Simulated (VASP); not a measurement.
## Hg2PdRh: single point with PBE

Crystal: Hg2PdRh.

```
Hg Pd Rh
1.0
     4.39997   -0.00890    0.01569
    -0.00890    4.21951   -0.04835
     0.01352   -0.04166    3.66217
Hg Pd Rh
2 1 1
Cartesian
  4.3068 -0.0013 0.1902
  2.1250 2.3174 0.0527
  4.2559 1.6930 2.0542
  2.1031 0.0408 1.6108
```

```yaml
Program: VASP 6.6.1
Task: single point
Functional: PBE
Potentials_or_basis: VASP PAW PBE potentials, release 64 (Hg, Pd, Rh_pv)
Cutoff: 400 eV
k_mesh: 3 × 4 × 4
Occupations: methfessel-paxton, width 0.15 eV
Spin: no spin polarisation
Dipole_correction: no
Further_INCAR_settings: ALGO = Normal; EDIFF = 1e-06; NBANDS = 32
```

```
Pressure               : 19.0 GPa
Largest force          : 3.502 eV/Å
Band gap on the k mesh : zero (an odd number of electrons rules out a gap without spin polarisation)
```

Forces on the atoms (eV/Å):
```
Hg   0.236 -2.428 -1.100
Hg  -0.409 -2.217 -1.686
Pd   0.383  3.217 -0.405
Rh  -0.210  1.428  3.191
```

Stress tensor (GPa, compression positive):
```
14.38  0.00 -0.65
 0.00 23.78  5.93
-0.65  5.93 18.99
```

Levels at points of the mesh, in eV from the Fermi level:
| k point | band 22 | band 23 | band 24 | band 25 | band 26 | band 27 | band 28 | band 29 |
| --- | --- | --- | --- | --- | --- | --- | --- | --- |
| (0.00, 0.00, 0.00) | -0.75 | -0.28 | -0.07 | 0.26 | 1.61 | 3.87 | 4.15 | 6.42 |
| (0.00, 0.50, 0.00) | -1.27 | -1.13 | -0.51 | -0.50 | 4.60 | 4.73 | 5.40 | 6.02 |
| (0.00, 0.00, 0.50) | -1.27 | -0.93 | -0.11 | -0.08 | 2.67 | 5.58 | 5.77 | 6.85 |
| (0.00, 0.50, 0.50) | -0.64 | -0.60 | -0.07 | 0.56 | 1.39 | 1.44 | 6.18 | 6.71 |

Wall time 35 s on 1 thread of Intel(R) Xeon(R) Processor (Emerald Rapids) (shared host), peak memory 0.17 GiB.

Caveat: the k points lie up to 0.48 Å⁻¹ apart, too coarse for converged energies and pressures of a metal; spin-orbit coupling is left out, which moves the levels of the heavy elements; forces of over 1 eV/Å act on the atoms, so gaps and moduli don't describe the material at rest.
